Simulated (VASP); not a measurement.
# HfSiO4 (P6/mmm) in VASP: further runs, part 2 of 2

VASP 6.6.1.

## 4. Relaxation of cell and atoms, PBE

Contents of INCAR:

```
PREC     = Accurate       # precision mode
ENCUT    = 600            # plane-wave cutoff, eV
EDIFF    = 1E-6           # SCF threshold, eV
ISMEAR   = 0              # smearing method
SIGMA    = 0.1            # smearing width, eV
LREAL    = False          # projectors in reciprocal space
LASPH    = True           # aspherical terms in the spheres
NELM     = 60             # most SCF steps
ALGO     = Normal         # electronic algorithm
ISIF     = 3              # what is computed and relaxed
LWAVE    = False          # write WAVECAR
LCHARG   = False          # write CHGCAR
GGA      = PE             # functional
IBRION   = 2              # ionic algorithm
NSW      = 90             # ionic steps
EDIFFG   = -0.04          # ionic threshold
```

Contents of KPOINTS:

```
regular mesh
0
Gamma
  6 6 4
```

Contents of POSCAR:

```
HfSiO4
1.0
    3.1434903500      0.0000000000      0.0000000000
   -1.5717451800      2.7223425000      0.0000000000
    0.0000000000      0.0000000000      6.9798848100
Hf Si O
1 1 4
Direct
    0.0000000000      0.0000000000      0.5000000000
    0.0000000000      0.0000000000      0.0000000000
    0.6666666700      0.3333333300      0.2336920100
    0.3333333300      0.6666666700      0.7663079900
    0.3333333300      0.6666666700      0.2336920100
    0.6666666700      0.3333333300      0.7663079900
```

Potentials or basis: VASP PAW PBE potentials, release 64 (Hf_pv, Si, O).

Command:

```console
> cat potpaw_PBE.64/Hf_pv/POTCAR potpaw_PBE.64/Si/POTCAR potpaw_PBE.64/O/POTCAR > POTCAR
> mpirun -np 1 vasp_std > vasp.out
```

OUTCAR:

```text
PREC = Accurate
   ENCUT = 600
   EDIFF = 1E-6
   ISMEAR = 0
   LREAL = False
   LASPH = True
   NELM = 60
   ISIF = 3
   GGA = PE
   IBRION = 2
   NSW = 90
   EDIFFG = -0.04

 ion  position               nearest neighbor table
   1  0.000  0.000  0.500-   3 2.60   4 2.60   5 2.60   6 2.60   3 2.60   6 2.60   4 2.60   5 2.60
                             3 2.60   6 2.60   4 2.60   5 2.60   2 3.49   2 3.49
   2  0.000  0.000  0.000-   3 2.44   4 2.44   5 2.44   6 2.44   3 2.44   6 2.44   4 2.44   5 2.44
                             3 2.44   6 2.44   4 2.44   5 2.44   1 3.49   1 3.49
   3  0.667  0.333  0.234-   5 1.81   5 1.81   5 1.81   2 2.44   2 2.44   2 2.44   1 2.60   1 2.60
                             1 2.60
   4  0.333  0.667  0.766-   6 1.81   6 1.81   6 1.81   2 2.44   2 2.44   2 2.44   1 2.60   1 2.60
                             1 2.60
   5  0.333  0.667  0.234-   3 1.81   3 1.81   3 1.81   2 2.44   2 2.44   2 2.44   1 2.60   1 2.60
                             1 2.60
   6  0.667  0.333  0.766-   4 1.81   4 1.81   4 1.81   2 2.44   2 2.44   2 2.44   1 2.60   1 2.60
                             1 2.60

  LATTYP: Found a hexagonal cell.
 ALAT       =     3.1434903500
 C/A-ratio  =     2.2204250794

  Lattice vectors:

 A1 = (   3.1434903500,   0.0000000000,   0.0000000000)
 A2 = (  -1.5717451800,   2.7223425000,   0.0000000000)
 A3 = (   0.0000000000,   0.0000000000,   6.9798848100)

Analysis of symmetry for initial positions (statically):
=====================================================================
 Subroutine PRICEL returns:
 Original cell was already a primitive cell.

 Routine SETGRP: Setting up the symmetry group for a
 hexagonal supercell.

 Subroutine GETGRP returns: Found 24 space group operations
 (whereof 24 operations were pure point group operations)
 out of a pool of 24 trial point group operations.

The static configuration has the point symmetry D_6h.

Analysis of symmetry for dynamics (positions and initial velocities):
=====================================================================
[... 138 lines left out ...]
   LORBIT       =      0    0 simple, 1 ext, 2 COOP (PROOUT), +10 PAW based schemes
   GGA     = PE    functional components
   LHFCALC =     F    Hartree Fock is set to
   AEXX    =    0.0000 exact exchange contribution
   IVDW    =     0    specifies the selected vdW correction
   LEPSILON=     F    determine dielectric tensor
   LRPA    =     F    only Hartree local field effects (RPA)
 conjugate gradient relaxation of ions
 non-spin polarized calculation
 Gauss-broadening in eV      SIGMA  =   0.10
  energy-cutoff  :      600.00
  volume of cell :       59.73
 maximum number of plane-waves:      2019
 NGX is ok and might be reduce to    28
   NGX = 13   NGY = 13   NGZ = 27

--------------------------------------- Ionic step        1  -------------------------------------------

 number of electron      38.0000001 magnetization

 Free energy of the ion-electron system (eV)
  ---------------------------------------------------
  ext. energy  EPLUGINS =         0.00000000
  ---------------------------------------------------
  free energy    TOTEN  =       -31.22203398 eV

  energy without entropy =      -31.20887991  energy(sigma->0) =      -31.21545695

------------------------ aborting loop because EDIFF is reached ----------------------------------------

  FORCE on cell =-STRESS in cart. coord.  units (eV):
  Direction    XX          YY          ZZ          XY          YZ          ZX
  --------------------------------------------------------------------------------------
  -------------------------------------------------------------------------------------
  Total       21.7121815     21.7121815     -9.2018845     -0.0000000      0.0000000      0.0000000
  in kB      582.3859544    582.3859545   -246.8221944     -0.0000011      0.0000000      0.0000000
  external PRESSURE =     305.9832382 kB  Pullay stress =       0.0000000 kB
[... 101 lines left out ...]
  FREE ENERGIE OF THE ION-ELECTRON SYSTEM (eV)
  ---------------------------------------------------
  free  energy   TOTEN  =       -35.5303163287 eV

  energy  without entropy=      -35.5151828291  energy(sigma->0) =      -35.52274958

[... ionic steps 4 to 11 ...]

--------------------------------------- Ionic step       12  -------------------------------------------

 number of electron      38.0000001 magnetization

------------------------ aborting loop because EDIFF is reached ----------------------------------------
[... 75 lines left out ...]
--------------------------------------- Ionic step       14  -------------------------------------------

 number of electron      38.0000004 magnetization

 Free energy of the ion-electron system (eV)
  ---------------------------------------------------
  ext. energy  EPLUGINS =         0.00000000
  ---------------------------------------------------
  free energy    TOTEN  =       -38.60517843 eV

  energy without entropy =      -38.58978031  energy(sigma->0) =      -38.59747937

 E-fermi :   5.9040     XC(G=0): -11.9163

 val. band max:        5.8629678254   @ k =   0.3333   0.0000   0.2500
 cond. band min:       5.9166757145   @ k =   0.0000   0.0000   0.0000
 fundamental gap:      0.0537078891
 Fermi energy:         5.9039538001

 k-point     1 :       0.0000    0.0000    0.0000
  band No.  band energies     occupation
      1     -25.5670      2.00000
      2     -25.2164      2.00000
      3     -25.2164      2.00000
      4     -14.3924      2.00000
      5     -13.1282      2.00000
      6      -9.6506      2.00000
[... 568 lines left out ...]
  FREE ENERGIE OF THE ION-ELECTRON SYSTEM (eV)
  ---------------------------------------------------
  free  energy   TOTEN  =       -38.6051784293 eV

  energy  without entropy=      -38.5897803114  energy(sigma->0) =      -38.59747937

 reached required accuracy - stopping structural energy minimisation
```

OSZICAR:

```text
N       E                     dE             d eps       ncg     rms          rms(c)
DAV:   1     0.225025386066E+03    0.22503E+03   -0.23833E+04   982   0.181E+03
DAV:   2    -0.181143800138E+02   -0.24314E+03   -0.23871E+03  1262   0.367E+02
DAV:   3    -0.364455882420E+02   -0.18331E+02   -0.17675E+02  1310   0.825E+01
[... 148 lines left out ...]
DAV:   2    -0.386054828381E+02    0.15572E-02   -0.64624E-03  1225   0.534E-01    0.140E-01
DAV:   3    -0.386052586337E+02    0.22420E-03   -0.43975E-04  1213   0.138E-01    0.849E-02
DAV:   4    -0.386051803783E+02    0.78255E-04   -0.12723E-04  1256   0.819E-02    0.362E-02
DAV:   5    -0.386051791874E+02    0.11909E-05   -0.80792E-06  1213   0.185E-02    0.214E-02
DAV:   6    -0.386051784293E+02    0.75813E-06   -0.12497E-06   843   0.620E-03
  14 F= -.38605178E+02 E0= -.38597479E+02  d E =-.367129E-03
```

CONTCAR:

```text
HfSiO4
   1.00000000000000
     3.6005293275961452   -0.0000000005360814   -0.0000000000000000
    -1.8002646699892939    3.1181498655014446   -0.0000000000000000
     0.0000000000000000    0.0000000000000000    5.5241191222758719
  Hf              Si              O
     1     1     4
Direct
     0.0000000000000000    0.0000000000000000    0.5000000000000000
     0.0000000000000000    0.0000000000000000    1.0000000000000000
     0.6666666699999979    0.3333333300000021    0.2733814831604227
     0.3333333300000021    0.6666666699999979    0.7266185168395771
     0.3333333300000021    0.6666666699999979    0.2733814831604227
     0.6666666699999979    0.3333333300000021    0.7266185168395771

  0.00000000E+00  0.00000000E+00  0.00000000E+00
  0.00000000E+00  0.00000000E+00  0.00000000E+00
  0.00000000E+00  0.00000000E+00  0.00000000E+00
  0.00000000E+00  0.00000000E+00  0.00000000E+00
  0.00000000E+00  0.00000000E+00  0.00000000E+00
  0.00000000E+00  0.00000000E+00  0.00000000E+00
```

Wall time 3.4 min (1 thread of Intel Xeon 6975P-C (Granite Rapids), shared host); peak memory 0.22 GiB.

What came out:

| Quantity | Value |
| --- | --- |
| Free energy | -38.6052 eV |
| Relaxed volume | 10.34 Å³/atom |
| Relaxed cell | a = 3.601 Å, b = 3.601 Å, c = 5.524 Å, α = 90.00°, β = 90.00°, γ = 120.00° |
| Space group after relaxing (to 0.1 Å) | P6/mmm (No. 191) |
| Energy gained by relaxing | 1230.5 meV/atom |
| Ionic steps | 14 |
| Pressure after relaxing | 0.0 GPa |
| Largest force after relaxing | 0.015 eV/Å |
| Band gap on the k mesh | zero (bands 19 and 20 overlap by 1.64 eV) |

Forces on the atoms (eV/Å):
```
Hf   0.000  0.000  0.000
Si   0.000  0.000  0.000
O    0.000  0.000  0.015
O    0.000  0.000 -0.015
O    0.000  0.000  0.015
O    0.000  0.000 -0.015
```

Stress tensor (GPa, compression positive):
```
 0.07  0.00  0.00
 0.00  0.07  0.00
 0.00  0.00 -0.24
```

Step by step:
```
step  energy change (eV)  largest force (eV/Å)  pressure (GPa)  volume (Å³)
   1              0.0000                0.9093           30.60        59.73
   2             -4.2938                2.2351          -20.91        76.31
   3             -4.3083                2.2259          -21.68        76.80
   4             -5.9881                0.5191          -19.18        67.90
   5             -6.2156                0.8976          -22.75        70.27
   6             -6.7658                0.6753           26.86        54.04
   7             -7.2173                0.1425            1.17        59.80
   8             -7.3405                0.3758            1.12        60.47
   9             -7.3406                0.3855            1.12        60.49
  10             -7.3644                0.2477            0.03        61.14
  11             -7.3776                0.0380           -1.55        62.21
  12             -7.3803                0.0899            1.43        61.70
  13             -7.3828                0.0375            0.19        61.91
  14             -7.3831                0.0152           -0.03        62.02
```

Final structure:
```cif
data_structure
_symmetry_space_group_name_H-M 'P 1'
_symmetry_Int_Tables_number 1
_cell_length_a 3.6005
_cell_length_b 3.6005
_cell_length_c 5.5241
_cell_angle_alpha 90.000
_cell_angle_beta 90.000
_cell_angle_gamma 120.000
_cell_volume 62.02
loop_
_atom_site_label
_atom_site_type_symbol
_atom_site_fract_x
_atom_site_fract_y
_atom_site_fract_z
_atom_site_occupancy
Hf1 Hf 0.00000 0.00000 0.50000 1
Si1 Si 0.00000 0.00000 0.00000 1
O1 O 0.66667 0.33333 0.27338 1
O2 O 0.33333 0.66667 0.72662 1
O3 O 0.33333 0.66667 0.27338 1
O4 O 0.66667 0.33333 0.72662 1
```

Levels at points of the mesh, in eV from the Fermi level:
| k point | band 15 | band 16 | band 17 | band 18 | band 19 | band 20 | band 21 | band 22 | band 23 |
| --- | --- | --- | --- | --- | --- | --- | --- | --- | --- |
| (0.00, 0.00, 0.00) | -2.33 | -2.33 | -2.09 | -1.54 | -1.54 | 0.01 | 1.75 | 2.54 | 4.06 |
| (0.50, 0.00, 0.00) | -1.60 | -0.92 | -0.90 | -0.79 | -0.37 | 0.70 | 2.90 | 3.26 | 3.52 |
| (0.00, 0.00, 0.50) | -2.72 | -1.58 | -0.99 | -0.99 | -0.57 | -0.57 | -0.33 | 4.33 | 4.33 |
| (0.50, 0.00, 0.50) | -2.30 | -1.03 | -0.73 | -0.66 | -0.31 | 0.61 | 0.61 | 3.72 | 3.87 |

Caveat: the k points lie up to 0.34 Å⁻¹ apart in the final cell, too coarse for converged energies and pressures of a metal; a cell axis changed by over 15 % at a fixed basis, so the end point is rough; spin-orbit coupling is left out, which moves the levels of the heavy elements.

## 5. The runs side by side

```tsv
task	cell	cutoff (eV)	gap on the mesh (eV)	pressure (GPa)	largest force (eV/Å)
single point	a = 3.143, b = 3.143, c = 6.980 Å, angles 90.0, 90.0, 120.0°, 6 atoms, atomic positions A	520	none	30.7	0.91
single point	a = 3.613, b = 3.613, c = 5.548 Å, angles 90.0, 90.0, 120.0°, 6 atoms, atomic positions B	520	none	-1.5	0.05
relaxation of cell and atoms	relaxed from a = 3.143, b = 3.143, c = 6.980 Å, angles 90.0, 90.0, 120.0°, 6 atoms, atomic positions A	600	none	0.0	0.02
```

Alike in all rows: level PBE; potentials or basis VASP PAW PBE potentials, release 64 (Hf_pv, Si, O); no spin polarisation; k mesh 6 × 6 × 4; smearing gaussian 0.1 eV.

Caveats: some runs use coarse meshes; spin-orbit coupling is left out, which moves the levels of the heavy elements; a cell axis changed by over 15 % at a fixed basis, so the end point is rough (at least some runs).

Total energies depend on the potentials used, so only differences within one code and one set of settings carry meaning.

The gap in the log of VASP goes by the Fermi energy; the results here count the filled bands.